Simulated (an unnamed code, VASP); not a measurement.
# One calculation of ZrS, two programs

File INCAR:

```
PREC = Accurate ; ENCUT = 520
EDIFF = 1E-7 ; ISMEAR = 0
SIGMA = 0.15 ; LREAL = F
LASPH = T ; NELM = 100
ALGO = Normal ; ISIF = 2
LWAVE = F ; LCHARG = F
GGA = CA ; NBANDS = 16
```

The input KPOINTS:

```
regular mesh
0
Gamma
  16 16 16
```

POSCAR

```
ZrS
1.0
    0.0000000000      2.5671447275      2.5671447275
    2.5671447275      0.0000000000      2.5671447275
    2.5671447275      2.5671447275      0.0000000000
Zr S
1 1
Direct
    0.0000000000      0.0000000000      0.0000000000
    0.5000000000      0.5000000000      0.5000000000
```

Input for the unnamed code:

```yaml
crystal:
  lattice:
    - [0.0, 2.5671447261, 2.5671447261]
    - [2.5671447261, 0.0, 2.5671447261]
    - [2.5671447261, 2.5671447261, 0.0]
  atoms:
    - { symbol: Zr, position: [0.0, 0.0, 0.0] }
    - { symbol: S, position: [0.5, 0.5, 0.5] }
basis:
  ecutwfc: 420
kpoints:
  mp_grid: { grid: [16, 16, 16] }
hamiltonian:
  xc: lda
  pseudopotentials: { kind: paw, paw: { folder: soft_1 } }
scf:
  occupations: { method: gaussian, width: 0.15 }
output:
  forces: true
  stress: true
  eigenvalues: true
  write_density: true
  write_potential: true
  elf: true
  volumetric_format: npy
```

Alike in both runs: task single point; functional LDA; k mesh 16 × 16 × 16; occupations gaussian, width 0.15 eV; no spin polarisation.

```csv
,VASP,unnamed code
version,VASP 6.6.1,unnamed code
potentials or method,"VASP PAW LDA potentials, release 64 (Zr_sv, S), cutoff 520 eV","scalar-relativistic, plane waves, PAW"
valence electrons in the cell,18,18
```

The unnamed code gave:

| Item | Value |
| --- | --- |
| gap on the k mesh at the Fermi level (eV) | none |
| pressure (GPa) | 0.0 |

Estimate VASP's values.

gap on the k mesh at the Fermi level (eV): none; pressure (GPa): 0.2.

LDA's correlation is that of Perdew and Zunger in VASP and of Perdew and Wang (1992) in the unnamed code. A gap of «none» marks a metal or a gap that the smearing closes.

Run times:

- unnamed code: 1.5 s of wall time on 2 threads of an Intel Xeon 6975P-C (Granite Rapids), started by `dft run input.yaml --threads 2 --pin off --max-ram 4096MiB --backend cpu --events-out ev --progress --plain --runs-dir out`.

Each run was timed once on a host shared with other jobs, which can slow it. A time includes anything else that the run computed. The unnamed code was a development build. These times show the scale of the cost.
